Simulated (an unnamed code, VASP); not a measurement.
**Na: VASP beside the unnamed code**

```xyz
1
Lattice="-2.0253 2.0253 2.0253 2.0253 -2.0253 2.0253 2.0253 2.0253 -2.0253" Properties=species:S:1:pos:R:3 pbc="T T T"
Na    0.0000    0.0000    0.0000
```

Alike in both runs: functional LDA; k mesh 14 × 14 × 14; occupations gaussian, width 0.1 eV; no spin polarisation.

The unnamed code relaxed the structure, and its values are those at the end. VASP's run is a single point on that final structure, the one shown.

|  | VASP | unnamed code |
| --- | --- | --- |
| version | VASP 6.6.1 | unnamed code |
| potentials or method | VASP PAW LDA potentials, release 64 (Na_pv) | scalar-relativistic, plane waves, PAW |
| plane-wave cutoff (eV) | 520 | 420 |
| valence electrons in the cell | 7 | 9 |

|  | VASP | unnamed code | unnamed code less VASP |
| --- | --- | --- | --- |
| gap on the k mesh at the Fermi level (eV) | none | none | - |
| pressure (GPa) | 0.0 | 0.0 | +0.03 |

LDA's correlation is that of Perdew and Zunger in VASP and of Perdew and Wang (1992) in the unnamed code. A gap of «none» marks a metal or a gap that the smearing closes. VASP's potentials hold 7 valence electrons a cell and the unnamed code's 9, so a difference there can come from the potentials and not from the codes.

Cost of the runs:

- unnamed code: 3.4 s of wall time on 4 threads of an Intel Xeon at 2.7 GHz, started by `dft run input.yaml --threads 4 --pin off --max-ram 8192MiB --backend cpu --events-out ev --progress --plain --runs-dir out`.

Each time is that of a single run on a shared host, so it is rough. The unnamed code's time covers its whole relaxation, of 5 steps. The unnamed code was a development build.
